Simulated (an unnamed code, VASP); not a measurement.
**Two plane-wave programs on SiO2**

File INCAR:

```
PREC = Accurate
ENCUT = 520
EDIFF = 1E-7
ISMEAR = -1
SIGMA = 0.02
LREAL = Auto
LASPH = True
NELM = 80
ALGO = Normal
ISIF = 2
LWAVE = False
LCHARG = True
GGA = PE
LELF = True
LVHAR = True
NBANDS = 53
```

Contents of KPOINTS:

```
Automatic mesh
0
Gamma
  4 4 4
```

The input POSCAR:

```
SiO2
1.0
    6.9108089228      0.0000000000      0.0000000000
    0.0000000000      6.9108089228      0.0000000000
    0.0000000000      0.0000000000      6.4201939223
Si O
5 10
Direct
    0.2694118517      0.0000000000      0.1193228791
    0.0000000000      0.7305881483      0.8806771209
    0.0000000000      0.2694118517      0.8806771209
    0.7305881483      0.0000000000      0.1193228791
    0.0000000000      0.0000000000      0.5000000000
    0.1917469097      0.0000000000      0.3564495933
    0.0000000000      0.8082530903      0.6435504067
    0.0000000000      0.1917469097      0.6435504067
    0.8082530903      0.0000000000      0.3564495933
    0.1912551029      0.1912551029      0.0000000000
    0.1912551029      0.8087448971      0.0000000000
    0.8087448971      0.1912551029      0.0000000000
    0.8087448971      0.8087448971      0.0000000000
    0.5000000000      0.0000000000      0.1205602942
    0.0000000000      0.5000000000      0.8794397058
```

Input for the unnamed code:

```yaml
crystal:
  lattice:
    - [6.9108089228, 0.0, 0.0]
    - [0.0, 6.9108089228, 0.0]
    - [0.0, 0.0, 6.4201939223]
  atoms:
    - { symbol: Si, position: [0.2694118517, 0.0, 0.1193228791] }
    - { symbol: Si, position: [0.0, 0.7305881483, 0.8806771209] }
    - { symbol: Si, position: [0.0, 0.2694118517, 0.8806771209] }
    - { symbol: Si, position: [0.7305881483, 0.0, 0.1193228791] }
    - { symbol: Si, position: [0.0, 0.0, 0.5] }
    - { symbol: O, position: [0.1917469097, 0.0, 0.3564495933] }
    - { symbol: O, position: [0.0, 0.8082530903, 0.6435504067] }
    - { symbol: O, position: [0.0, 0.1917469097, 0.6435504067] }
    - { symbol: O, position: [0.8082530903, 0.0, 0.3564495933] }
    - { symbol: O, position: [0.1912551029, 0.1912551029, 0.0] }
    - { symbol: O, position: [0.1912551029, 0.8087448971, 0.0] }
    - { symbol: O, position: [0.8087448971, 0.1912551029, 0.0] }
    - { symbol: O, position: [0.8087448971, 0.8087448971, 0.0] }
    - { symbol: O, position: [0.5, 0.0, 0.1205602942] }
    - { symbol: O, position: [0.0, 0.5, 0.8794397058] }
kpoints:
  mp_grid: { grid: [4, 4, 4] }
  band_path:
    path:
      - [[0.0, 0.0, 0.0], [1.064795372476e-52, 0.5, 8.707330828479e-36], [0.5, 0.5, -3.534245621282e-19], [0.0, 0.0, 0.0], [-3.074552981556e-35, -9.843079969718e-52, 0.5], [-3.074552981556e-35, 0.5, 0.5], [0.5, 0.5, 0.5], [-3.074552981556e-35, -9.843079969718e-52, 0.5]]
      - [[1.064795372476e-52, 0.5, 8.707330828479e-36], [-3.074552981556e-35, 0.5, 0.5]]
      - [[0.5, 0.5, -3.534245621282e-19], [0.5, 0.5, 0.5]]
    npoints: 10
hamiltonian:
  xc: pbe
scf:
  occupations: { method: fermi_dirac, width: 0.02 }
  n_extra_bands: 7
output:
  forces: true
  stress: true
  eigenvalues: true
  write_density: true
  write_potential: true
  elf: true
  volumetric_format: npy
```

Alike in both runs: task single point; functional PBE; k mesh 4 × 4 × 4; occupations fermi-dirac, width 0.02 eV; no spin polarisation.

|  | VASP | unnamed code |
| --- | --- | --- |
| version | VASP 6.6.1 | unnamed code |
| potentials or method | VASP PAW PBE potentials, release 64 (Si, O) | plane waves, PAW |
| plane-wave cutoff (eV) | 520 | 420 |
| valence electrons in the cell | 80 | 80 |

```tsv
	VASP	unnamed code	unnamed code less VASP
gap on the k mesh at the Fermi level (eV)	5.62	5.62	-0.001
pressure (GPa)	3.1	3.0	-0.09
rms of the force components (eV/Å)	0.154	0.157	+0.0038
```

Atom by atom the forces differ by 0.024 eV/Å (rms over components). The unnamed code's warnings: xc potential rough in thin density.

Run times:

|  | unnamed code | VASP |
| --- | --- | --- |
| wall time | 4.9 s | not given |
| run on | 2 threads | 1 core |
| processor | AMD EPYC 7R13 (Zen 3) | Intel Xeon 8259CL |
| GPUs | 1 NVIDIA H100 GPU | none |
| launch command | not recorded | `mpirun -np 1 vasp_std > vasp.out` |

Each run was timed once on a shared host, so it is rough. A run may also have computed things that aren't shown. The unnamed code was a development build.
